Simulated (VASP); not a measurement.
# SnSe (Fm-3m) in VASP: notebook

Runs on SnSe. Level: BHLYP. Tasks: single point.

All numbers are computed with VASP 6.6.1; they aren't measurements. Logs are shortened: lines on timing, memory, paths and dates and some standing lists are left out, and cuts for length are marked.

### Step 1. The cell of the first run

It takes space group Fm-3m (No. 225, cubic). The conventional cell has a = 5.939 Å, b = 5.939 Å, c = 5.939 Å, α = 90.00°, β = 90.00°, γ = 90.00°. Sn (site symmetry m-3m) has 6 Se at 2.97 Å within 3.9 Å. Within 3.9 Å of Se (site symmetry m-3m) lie 6 Sn at 2.97 Å.

### Step 2. Single point, BHLYP

POSCAR

```
SnSe
1.0
    0.0000000000      2.9693193375      2.9693193375
    2.9693193375      0.0000000000      2.9693193375
    2.9693193375      2.9693193375      0.0000000000
Sn Se
1 1
Direct
    0.0000000000      0.0000000000      0.0000000000
    0.5000000000      0.5000000000      0.5000000000
```

INCAR.step1

```
SYSTEM = SnSe
ALGO = Normal ; EDIFF = 1E-5
ENCUT = 520 ; GGA = PE
ISIF = 2 ; ISMEAR = -1
LASPH = .TRUE. ; LCHARG = .FALSE.
LREAL = .FALSE. ; LWAVE = .TRUE.
NBANDS = 17 ; NELM = 60
PREC = Accurate ; SIGMA = 0.05
```

INCAR.step2

```
SYSTEM = SnSe
AEXX = 0.5 ; AGGAC = 1.0
AGGAX = 0.5 ; ALDAC = 0.0
ALDAX = 0.5 ; ALGO = Normal
EDIFF = 1E-6 ; ENCUT = 520
GGA = B5 ; ISIF = 2
ISMEAR = -1 ; ISTART = 1
LASPH = .TRUE. ; LCHARG = .FALSE.
LHFCALC = .TRUE. ; LREAL = .FALSE.
LWAVE = .FALSE. ; NBANDS = 17
NELM = 60 ; PREC = Accurate
PRECFOCK = Normal ; SIGMA = 0.05
```

KPOINTS

```
k-points
0
G
  4 4 4
  0 0 0
```

Potentials or basis: VASP PAW PBE potentials, release 64 (Sn_d, Se).

Command:

```sh
> cat potpaw_PBE.64/Sn_d/POTCAR potpaw_PBE.64/Se/POTCAR > POTCAR
> cp INCAR.step1 INCAR
> mpirun -np 1 vasp_std > vasp.out
> cp INCAR.step2 INCAR
> mpirun -np 1 vasp_std > vasp.out
```

OUTCAR:

```text
SYSTEM = SnSe
   AEXX = 0.5
   EDIFF = 1E-6
   ENCUT = 520
   GGA = B5
   ISIF = 2
   ISMEAR = -1
   ISTART = 1
   LASPH = .TRUE.
   LHFCALC = .TRUE.
   LREAL = .FALSE.
   NELM = 60
   PREC = Accurate
   PRECFOCK = Normal

 ion  position               nearest neighbor table
   1  0.000  0.000  0.000-   2 2.97   2 2.97   2 2.97   2 2.97   2 2.97   2 2.97
   2  0.500  0.500  0.500-   1 2.97   1 2.97   1 2.97   1 2.97   1 2.97   1 2.97

  LATTYP: Found a face centered cubic cell.
 ALAT       =     5.9386386750

  Lattice vectors:

 A1 = (   0.0000000000,   2.9693193375,   2.9693193375)
 A2 = (   2.9693193375,   0.0000000000,   2.9693193375)
 A3 = (   2.9693193375,   2.9693193375,   0.0000000000)

Analysis of symmetry for initial positions (statically):
=====================================================================
 Subroutine PRICEL returns:
 Original cell was already a primitive cell.

 Routine SETGRP: Setting up the symmetry group for a
 face centered cubic supercell.

 Subroutine GETGRP returns: Found 48 space group operations
 (whereof 48 operations were pure point group operations)
 out of a pool of 48 trial point group operations.

The static configuration has the point symmetry O_h .

Analysis of symmetry for dynamics (positions and initial velocities):
=====================================================================
 Subroutine PRICEL returns:
 Original cell was already a primitive cell.

 Routine SETGRP: Setting up the symmetry group for a
 face centered cubic supercell.

 Subroutine GETGRP returns: Found 48 space group operations
 (whereof 48 operations were pure point group operations)
 out of a pool of 48 trial point group operations.

The dynamic configuration has the point symmetry O_h .

 Subroutine INISYM returns: Found 48 space group operations
 (whereof 48 operations are pure point group operations),
 and found     1 'primitive' translations

----------------------------------------------------------------------------------------

                                     Primitive cell

  volume of cell :      52.3601

  direct lattice vectors                    reciprocal lattice vectors
     0.000000000  2.969319337  2.969319337    -0.168388760  0.168388760  0.168388760
     2.969319337  0.000000000  2.969319337     0.168388760 -0.168388760  0.168388760
     2.969319337  2.969319337  0.000000000     0.168388760  0.168388760 -0.168388760

  length of vectors
     4.199251678  4.199251678  4.199251678     0.291657887  0.291657887  0.291657887

  position of ions in fractional coordinates (direct lattice)
     0.000000000  0.000000000  0.000000000
     0.500000000  0.500000000  0.500000000

  ion indices of the primitive-cell ions
   primitive index   ion index
                 1           1
                 2           2

----------------------------------------------------------------------------------------

 KPOINTS: k-points

Automatic generation of k-mesh.
 Grid dimensions read from file:
 generate k-points for:    4    4    4

 Generating k-lattice:

  Cartesian coordinates                     Fractional coordinates (reciprocal lattice)
    -0.042097190  0.042097190  0.042097190     0.250000000  0.000000000  0.000000000
     0.042097190 -0.042097190  0.042097190     0.000000000  0.250000000  0.000000000
     0.042097190  0.042097190 -0.042097190     0.000000000  0.000000000  0.250000000

  Length of vectors
     0.072914472  0.072914472  0.072914472

  Shift w.r.t. Gamma in fractional coordinates (k-lattice)
     0.000000000  0.000000000  0.000000000

 Subroutine IBZKPT returns following result:
 ===========================================

 Found      8 irreducible k-points:

 Following reciprocal coordinates:
            Coordinates               Weight
  0.000000  0.000000  0.000000      1.000000
  0.250000  0.000000  0.000000      8.000000
  0.500000  0.000000  0.000000      4.000000
  0.250000  0.250000  0.000000      6.000000
  0.500000  0.250000  0.000000     24.000000
 -0.250000  0.250000  0.000000     12.000000
  0.500000  0.500000  0.000000      3.000000
 -0.250000  0.500000  0.250000      6.000000
   k-points           NKPTS =      8   k-points in BZ     NKDIM =     64   number of bands    NBANDS=     17
   number of dos      NEDOS =    301   number of ions     NIONS =      2
   total plane-waves  NPLWV =  32768
   dimension x,y,z NGX =    32 NGY =   32 NGZ =   32
   dimension x,y,z NGXF=    64 NGYF=   64 NGZF=   64
   ions per type =               1   1
   NGX,Y,Z   is equivalent  to a cutoff of  12.67, 12.67, 12.67 a.u.
   NGXF,Y,Z  is equivalent  to a cutoff of  25.34, 25.34, 25.34 a.u.
 SYSTEM =  SnSe
   PREC   = accura    normal or accurate (medium, high low for compatibility)
   ISTART =      1    job   : 0-new  1-cont  2-samecut
   ICHARG =      0    charge: 1-file 2-atom 10-const
   ISPIN  =      1    spin polarized calculation?
   LNONCOLLINEAR =      F non collinear calculations
   LSORBIT =      F    spin-orbit coupling
   LASPH  =      T    aspherical Exc in radial PAW
   ENCUT  =  520.0 eV  38.22 Ry    6.18 a.u.   7.81  7.81  7.81*2*pi/ulx,y,z
   NELM   =     60;   NELMIN=  2; NELMDL=  0     # of ELM steps
   EDIFF  = 0.1E-05   stopping-criterion for ELM
   LREAL  =      F    real-space projection
   EDIFFG = 0.1E-04   stopping-criterion for IOM
   NSW    =      0    number of steps for IOM
   IBRION =     -1    ionic relax: 0-MD 1-quasi-New 2-CG
   NFREE  =      0    steps in history (QN), initial steepest desc. (CG)
   ISIF   =      2    stress and relaxation
   ISYM   =      3    0-nonsym 1-usesym 2-fastsym
   POTIM  = 0.5000    time-step for ionic-motion
   TEBEG  =    0.0;   TEEND  =   0.0 temperature during run
   PSTRESS=    0.0 pullay stress
   NELECT =      20.0000    total number of electrons
   NUPDOWN=      -1.0000    fix difference up-down
   EMIN   =  10.00;   EMAX   =-10.00  energy-range for DOS
   EFERMI =   0.00;   METHOD = LEGACY
   ISMEAR =    -1;   SIGMA  =   0.05  broadening in eV -4-tet -1-fermi 0-gaus
   EFERMI_NEDOS =   21; number of points for ismear=-14 and -15
   IALGO  =     38    algorithm
   IMIX   =      1    mixing-type and parameters
     AMIX     =   0.40;   BMIX     =  1.00
     AMIX_MAG =   1.60;   BMIX_MAG =  1.00
  volume/ion in A,a.u.               =      26.18       176.67
  Fermi-wavevector in a.u.,A,eV,Ry     =   1.187822  2.244658 19.196738  1.410920
  Thomas-Fermi vector in A             =   2.323965
   LORBIT       =      0    0 simple, 1 ext, 2 COOP (PROOUT), +10 PAW based schemes
   GGA     = B5    functional components
   LHFCALC =     T    Hartree Fock is set to
   PRECFOCK=normal    Normal, Fast or Accurate (Low or Medium for compatibility)
   ENCUT4O =  -1.0   cutoff for four orbital integrals eV
   NKREDX  =     1    reduce k-point grid by
   NKREDY  =     1    reduce k-point grid by
   NKREDZ  =     1    reduce k-point grid by
   AEXX    =    0.5000 exact exchange contribution
   HFSCREEN=    0.0000 screening length (either q_TF or 0.3 A-1)
   HFSCREENC=   0.0000 screening length for correlation (either q_TF or 0.3 A-1)
   ENCUTFOCK=  -1.0 apply spherical cutoff to Coloumb kernel
   IVDW    =     0    specifies the selected vdW correction
   LEPSILON=     F    determine dielectric tensor
   LRPA    =     F    only Hartree local field effects (RPA)
 non-spin polarized calculation
  energy-cutoff  :      520.00
  volume of cell :       52.36
 maximum number of plane-waves:      1424
  NGX = 24; NGY = 24; NGZ = 24

 number of electron      20.0000006 magnetization

 Free energy of the ion-electron system (eV)
  ---------------------------------------------------
  ext. energy  EPLUGINS =         0.00000000
  ---------------------------------------------------
  free energy    TOTEN  =       -12.24971546 eV

  energy without entropy =      -12.24971536  energy(sigma->0) =      -12.24971541

 E-fermi :   6.8588     XC(G=0):  -5.1018

 val. band max:        6.1347428563   @ k =   0.5000   0.0000   0.0000
 cond. band min:       7.5828416179   @ k =   0.5000   0.0000   0.0000
 fundamental gap:      1.4480987615
 Fermi energy:         6.8587900926

 k-point     1 :       0.0000    0.0000    0.0000
  band No.  band energies     occupation
      1     -20.9555      2.00000
      2     -20.9555      2.00000
      3     -20.9325      2.00000
      4     -20.9325      2.00000
      5     -20.9325      2.00000
      6     -12.1147      2.00000
[... 9 lines left out ...]
     16      14.0114      0.00000
     17      16.6034      0.00000

 k-point     2 :       0.2500    0.0000    0.0000
  band No.  band energies     occupation
      1     -20.9610      2.00000
      2     -20.9610      2.00000
      3     -20.9318      2.00000
      4     -20.9264      2.00000
      5     -20.9264      2.00000
      6     -11.5849      2.00000
[... 9 lines left out ...]
     16      15.5605      0.00000
     17      20.3884      0.00000

 k-point     3 :       0.5000    0.0000    0.0000
  band No.  band energies     occupation
      1     -20.9674      2.00000
      2     -20.9674      2.00000
      3     -20.9309      2.00000
      4     -20.9194      2.00000
      5     -20.9194      2.00000
      6     -10.8703      2.00000
[... 9 lines left out ...]
     16      18.9533      0.00000
     17      19.0050      0.00000

 k-point     4 :       0.2500    0.2500    0.0000
  band No.  band energies     occupation
      1     -20.9748      2.00000
      2     -20.9511      2.00000
      3     -20.9367      2.00000
      4     -20.9224      2.00000
      5     -20.9224      2.00000
      6     -11.4069      2.00000
[... 9 lines left out ...]
     16      17.8103      0.00000
     17      17.8103      0.00000

 k-point     5 :       0.5000    0.2500    0.0000
  band No.  band energies     occupation
      1     -20.9822      2.00000
      2     -20.9566      2.00000
      3     -20.9330      2.00000
      4     -20.9193      2.00000
      5     -20.9161      2.00000
      6     -10.6956      2.00000
[... 9 lines left out ...]
     16      19.4900      0.00000
     17      20.3640      0.00000

 k-point     6 :      -0.2500    0.2500    0.0000
  band No.  band energies     occupation
      1     -20.9691      2.00000
      2     -20.9649      2.00000
      3     -20.9276      2.00000
      4     -20.9232      2.00000
      5     -20.9216      2.00000
      6     -10.9325      2.00000
[... 9 lines left out ...]
     16      17.9504      0.00000
     17      19.1986      0.00000

 k-point     7 :       0.5000    0.5000    0.0000
  band No.  band energies     occupation
      1     -20.9984      2.00000
      2     -20.9469      2.00000
      3     -20.9407      2.00000
      4     -20.9119      2.00000
      5     -20.9119      2.00000
      6     -10.4870      2.00000
[... 9 lines left out ...]
     16      20.8949      0.00000
     17      21.5729      0.00000

 k-point     8 :      -0.2500    0.5000    0.2500
  band No.  band energies     occupation
      1     -20.9856      2.00000
      2     -20.9577      2.00000
      3     -20.9267      2.00000
      4     -20.9267      2.00000
      5     -20.9119      2.00000
      6     -10.4491      2.00000
[... 9 lines left out ...]
     16      20.3235      0.00000
     17      21.7265      0.00000

------------------------ aborting loop because EDIFF is reached ----------------------------------------

  FORCE on cell =-STRESS in cart. coord.  units (eV):
  Direction    XX          YY          ZZ          XY          YZ          ZX
  --------------------------------------------------------------------------------------
  -------------------------------------------------------------------------------------
  Total        1.0248306      1.0248306      1.0248306      0.0000000      0.0000000     -0.0000000
  in kB       31.3589818     31.3589818     31.3589818      0.0000000      0.0000000     -0.0000000
  external PRESSURE =      31.3589818 kB  Pullay stress =       0.0000000 kB

 VOLUME and BASIS-vectors are now :
 -----------------------------------------------------------------------------
  energy-cutoff  :      520.00
  volume of cell :       52.36
      direct lattice vectors                 reciprocal lattice vectors
     0.000000000  2.969319337  2.969319337    -0.168388760  0.168388760  0.168388760
     2.969319337  0.000000000  2.969319337     0.168388760 -0.168388760  0.168388760
     2.969319337  2.969319337  0.000000000     0.168388760  0.168388760 -0.168388760

 POSITION                                       TOTAL-FORCE (eV/Angst)
 -----------------------------------------------------------------------------------
      0.00000      0.00000      0.00000        -0.000000      0.000000      0.000000
      2.96932      2.96932      2.96932         0.000000      0.000000     -0.000000
 -----------------------------------------------------------------------------------
    total drift:                               -0.000000     -0.000000      0.000000

  FREE ENERGIE OF THE ION-ELECTRON SYSTEM (eV)
  ---------------------------------------------------
  free  energy   TOTEN  =       -12.2497154596 eV

  energy  without entropy=      -12.2497153601  energy(sigma->0) =      -12.24971541
```

It took 6.7 min on 1 thread of Intel Xeon Platinum 8488C (Sapphire Rapids), shared host; peak memory 0.18 GiB.

What came out:

```
Free energy            : -12.2497 eV
Pressure               : 3.1 GPa
Band gap on the k mesh : 1.45 eV
```

Levels at points of the mesh, in eV from the valence-band top:
```tsv
k point	band 8	band 9	band 10	band 11	band 12	band 13
(0.00, 0.00, 0.00)	-3.99	-3.99	-3.99	6.55	6.55	6.55
(0.50, 0.00, 0.00)	-3.68	-3.68	0.00	1.45	2.62	2.62
(0.50, 0.50, 0.00)	-8.09	-5.78	-5.78	4.64	7.84	7.84
```

Caveat: the k points lie up to 0.46 Å⁻¹ apart; the PAW data sets were made with another functional, which shifts forces and pressure a little; spin-orbit coupling is left out, which moves the levels of the heavy elements. A k mesh can miss the band edges.

(Continued in part 2 of 2.)
